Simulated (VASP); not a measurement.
Input of a VASP 6.6.1 run:

File INCAR:

```
  PREC = Accurate
  ENCUT = 520
  EDIFF = 1E-7
  ISMEAR = 0
  SIGMA = 0.1
  LREAL = Auto
  LASPH = T
  NELM = 80
  ALGO = Normal
  ISIF = 2
  LWAVE = F
  LCHARG = F
  LDIPOL = T
  IDIPOL = 3
  DIPOL = 0.5 0.5 0.292
  GGA = PE
  NBANDS = 40
```

File KPOINTS:

```
Automatic mesh
0
Gamma
  5 4 1
```

The input POSCAR:

```
Al8H
1.0
    5.7135165837      0.0000000000      0.0000000000
    0.0000000000      8.0801326415      0.0000000000
    0.0000000000      0.0000000000     22.2432786975
Al H
16 2
Direct
    0.2500000000      0.2500000000      0.1798296040
    0.2500000000      0.7500000000      0.1798296040
    0.7500000000      0.2500000000      0.1798296040
    0.7500000000      0.7500000000      0.1798296040
    0.0000000000      0.0000000000      0.2440458181
    0.0000000000      0.5000000000      0.2440458181
    0.5000000000      0.0000000000      0.2440458181
    0.5000000000      0.5000000000      0.2440458181
    0.2500000000      0.2500000000      0.3102598702
    0.2500000000      0.7500000000      0.3102598702
    0.7500000000      0.2500000000      0.3102598702
    0.7500000000      0.7500000000      0.3102598702
    0.0000000000      0.0000000000      0.3705963860
    0.0000000000      0.5000000000      0.3705963860
    0.5000000000      0.0000000000      0.3705963860
    0.5000000000      0.5000000000      0.3705963860
    0.7500000000     -0.0464101292      0.4195999531
    0.7500000000      0.0464101292      0.4195999531
```

Potentials or basis: VASP PAW PBE potentials, release 64 (Al, H).

Launch:

```sh
$ cat potpaw_PBE.64/Al/POTCAR potpaw_PBE.64/H/POTCAR > POTCAR
$ mpirun -np 1 vasp_std > vasp.out
```

Estimate the band gap on the k mesh.

zero (bands 25 and 26 overlap by 0.70 eV).

What does it give for the largest force?

2.913 eV/Å.

Forces in eV/Å, atoms in the order of the input:
```
Al   0.000  0.023  0.253
Al   0.000 -0.023  0.253
Al   0.000 -0.052  0.274
Al   0.000  0.052  0.274
Al   0.271  0.000 -0.312
Al   0.134  0.000 -0.217
Al  -0.271  0.000 -0.312
Al  -0.134  0.000 -0.217
Al   0.000  0.039 -0.116
Al   0.000 -0.039 -0.116
Al   0.000 -0.171  0.239
Al   0.000  0.171  0.239
Al   1.804  0.000 -1.208
Al   0.000  0.000  0.006
Al  -1.804  0.000 -1.208
Al   0.000  0.000  0.006
H    0.000 -2.705  1.081
H    0.000  2.705  1.081
```

Timing: the PBE single point behind this (18 atoms in its input) took 6.6 min on one MPI rank of AMD EPYC 9R45 (Zen 5). The host was shared with other jobs.
